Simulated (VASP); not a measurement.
Wanted: the native input for a VASP 6.6.1 run.

```yaml
Task: single point
Functional: PBE
Potentials_or_basis: VASP PAW PBE potentials, release 64 (Ta_pv, Sb)
Cutoff: 500 eV
k_mesh: 4 × 4 × 4
Occupations: gaussian, width 0.1 eV
Spin: no spin polarisation
Dipole_correction: no
Further_INCAR_settings: ALGO = Normal; EDIFF = 1e-06; NBANDS = 32
```

The structure of Ta4Sb lies in POSCAR:

```
Ta4Sb
1.0
   -3.0201778500      3.0201778500      3.0493733400
    3.0201778500     -3.0201778500      3.0493733400
    3.0201778500      3.0201778500     -3.0493733400
Ta Sb
4 1
Direct
    0.1780165100      0.8219834900      0.0000000000
    0.8219834900      0.1780165100      0.0000000000
    0.8219834900      0.8219834900      0.6439669800
    0.1780165100      0.1780165100      0.3560330200
    0.5000000000      0.5000000000      0.0000000000
```

The cell was generated, and may not be a known phase.

One way to write it, as run:

INCAR

```
PREC = Accurate ; ENCUT = 500
EDIFF = 1E-6 ; ISMEAR = 0
SIGMA = 0.1 ; LREAL = F
LASPH = T ; NELM = 120
ALGO = Normal ; ISIF = 2
LWAVE = F ; LCHARG = F
GGA = PE ; NBANDS = 32
GGA_COMPAT = F
```

KPOINTS

```
regular mesh
0
Gamma
  4 4 4
```

Potentials or basis: VASP PAW PBE potentials, release 64 (Ta_pv, Sb).

The run is started by

```bash
$ cat potpaw_PBE.64/Ta_pv/POTCAR potpaw_PBE.64/Sb/POTCAR > POTCAR
$ mpirun -np 1 vasp_std > vasp.out
```

Results of the run:

- Pressure: 35.9 GPa
- Largest force: 11.964 eV/Å
- Band gap on the k mesh: zero (an odd number of electrons rules out a gap without spin polarisation)

Caveat: the k points lie up to 0.37 Å⁻¹ apart, too coarse for converged energies and pressures of a metal; spin-orbit coupling is left out, which moves the levels of the heavy elements; forces of over 1 eV/Å act on the atoms, so gaps and moduli don't describe the material at rest.

Run time: 97 s on 1 thread of Intel Xeon 8481C, on a shared host, peak memory 0.25 GiB.
